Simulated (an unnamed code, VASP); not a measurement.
## Zn in VASP and in the unnamed code

The input INCAR:

```
SYSTEM = Zn
ALGO = Normal
EDIFF = 1E-6
EDIFFG = -0.01
ENCUT = 600
GGA = CA
IBRION = 2
ISIF = 3
ISMEAR = -1
LASPH = .TRUE.
LCHARG = .FALSE.
LREAL = .FALSE.
LWAVE = .FALSE.
NELM = 60
NSW = 80
PREC = Accurate
SIGMA = 0.1
```

File KPOINTS:

```
k-points
0
G
  13 13 7
  0 0 0
```

File POSCAR:

```
Zn
1.0
    2.6647980532      0.0000000000      0.0000000000
   -1.3323990266      2.3077828100      0.0000000000
    0.0000000000      0.0000000000      4.9467000000
Zn
2
Direct
    0.3333333333      0.6666666667      0.2500000000
    0.6666666667      0.3333333333      0.7500000000
```

Input for the unnamed code:

```yaml
crystal:
  lattice:
    - [2.6647980532, 0.0, 0.0]
    - [-1.3323990266, 2.30778281, 0.0]
    - [0.0, 0.0, 4.9467]
  atoms:
    - { symbol: Zn, position: [0.3333333333, 0.6666666667, 0.25] }
    - { symbol: Zn, position: [0.6666666667, 0.3333333333, 0.75] }
hamiltonian:
  xc: lda
  pseudopotentials:
    kind: paw
    paw:
      Zn: "pseudopotentials/Zn.paw"
basis:
  ecutwfc: 420
  fft_grid_basis: typed
kpoints:
  mp_grid: { grid: [13, 13, 7], shift: [0, 0, 0] }
magnetization:
  spin_polarized: false
scf:
  occupations: { method: fermi_dirac, width: 0.1 }
relax:
  max_steps: 60
  f_tol: 0.01
  cell: {}
```

Alike in both runs: task relaxation of cell and atoms; functional LDA; k mesh 13 × 13 × 7; occupations fermi-dirac, width 0.1 eV; no spin polarisation.

|  | VASP | unnamed code |
| --- | --- | --- |
| version | VASP 6.6.1 | unnamed code |
| potentials or method | VASP PAW LDA potentials, release 64 (Zn), cutoff 600 eV | plane waves (420 eV) with PAW, scalar-relativistic |
| valence electrons in the cell | 24 | 24 |

```csv
,VASP,unnamed code,unnamed code less VASP
relaxed volume (Å³/atom),13.63,13.56,-0.070
relaxed cell length with the largest relative difference (Å),2.577,2.571,-0.0057
```

LDA's correlation is that of Perdew and Zunger in VASP and of Perdew and Wang (1992) in the unnamed code.
